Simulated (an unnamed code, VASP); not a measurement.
# MgSe in VASP and in the unnamed code

Contents of INCAR:

```
SYSTEM = MgSe
ALGO = Normal
EDIFF = 1E-6
ENCUT = 600
GGA = PE
GGA_COMPAT = .False.
ISIF = 2
ISMEAR = 0
LASPH = .True.
LCHARG = .False.
LREAL = .False.
LWAVE = .False.
NBANDS = 11
NELM = 120
PREC = Accurate
SIGMA = 0.01
```

The input KPOINTS:

```
k-points
0
Gamma
  4 4 4
  0 0 0
```

Contents of POSCAR:

```
MgSe
1.0
   -0.0239500000      2.7432000000      2.7756300000
    2.7058000000      0.0289900000      2.7227000000
    2.7549200000      2.7393800000     -0.0201300000
Mg Se
1 1
Direct
    0.0543640134      0.9922827635      0.9674217380
    0.4749600000      0.5409400000      0.4597600000
```

Input for the unnamed code:

```yaml
crystal:
  lattice:
    - [-0.02395, 2.7432, 2.77563]
    - [2.7058, 0.02899, 2.7227]
    - [2.75492, 2.73938, -0.02013]
  atoms:
    - { symbol: Mg, position: [0.05436401341490692, 0.9922827635180907, 0.9674217379793376] }
    - { symbol: Se, position: [0.47496, 0.54094, 0.45976] }
basis:
  ecutwfc: 540.0
  xc_grid: 2
kpoints:
  mp_grid:
    grid: [4, 4, 4]
hamiltonian:
  xc: pbe
scf:
  convergence:
    dr2_threshold: 1.0e-09
  occupations:
    method: fixed
output:
  forces: true
  stress: true
```

Alike in both runs: task single point; functional PBE; k mesh 4 × 4 × 4; no spin polarisation.

```csv
,VASP,unnamed code
version,VASP 6.6.1,unnamed code
potentials or method,"VASP PAW PBE potentials, release 64 (Mg, Se), cutoff 600 eV","plane waves, PAW"
occupations,"gaussian, width 0.01 eV",fixed
valence electrons in the cell,8,26
```

```csv
,VASP,unnamed code,unnamed code less VASP
pressure (GPa),3.1,3.2,+0.12
"traceless stress, the component that is largest in VASP (GPa)",3.54,3.52,-0.013
rms of the force components (eV/Å),0.452,0.451,-0.0019
```

Atom by atom the forces differ by 0.002 eV/Å (rms over components). VASP's potentials hold 8 valence electrons a cell and the unnamed code's 26, so a difference there can come from the potentials and not from the codes. The unnamed code's warnings: stress scf threshold loose.

The k mesh is coarse, so the values compare programs but aren't converged.
